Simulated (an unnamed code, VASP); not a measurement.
# Ge4P in VASP and in the unnamed code

```
Ge P
1.0
    -3.02592    3.02592    3.02592
     3.02592   -3.02592    3.02592
     3.02592    3.02592   -3.02592
Ge P
4 1
Direct
  0.46453 0.46453 0.46453
  0.00000 0.00000 0.53547
  0.00000 0.53547 0.00000
  0.53547 0.00000 0.00000
  0.00000 0.00000 0.00000
```

Alike in both runs: task relaxation of cell and atoms; functional PBE; k mesh 10 × 10 × 10; occupations gaussian, width 0.1 eV; no spin polarisation.

|  | VASP | unnamed code |
| --- | --- | --- |
| version | VASP 6.6.1 | unnamed code |
| potentials or method | VASP PAW PBE potentials, release 64 (Ge_d, P) | scalar-relativistic, plane waves, PAW |
| plane-wave cutoff (eV) | 600 | 420 |
| valence electrons in the cell | 61 | 61 |

```csv
,VASP,unnamed code,unnamed code less VASP
"gap on the k mesh at the Fermi level, each at its own relaxed structure (eV)",none,none,-
relaxed volume (Å³/atom),21.46,21.43,-0.022
relaxed length of the cell vector where the two differ most in proportion (Å),5.185,5.183,-0.0018
```

A gap of «none» marks a metal or a gap that the smearing closes.

Time and hardware:

|  | VASP | unnamed code |
| --- | --- | --- |
| wall time | not given | 178 s |
| run on | 1 core | 1 thread |
| processor | virtual AMD Turin | AMD EPYC (Zen 3) |
| launch command | `mpirun -np 1 vasp_std > vasp.out` | `dft run input.yaml --threads 1 --pin off --max-ram 2560MiB --backend cpu --events-out ev --progress --plain --runs-dir out` |

Each run was timed once on a host shared with other jobs, which can slow it. The unnamed code's time covers its whole relaxation, of 6 steps. The unnamed code was a development build.
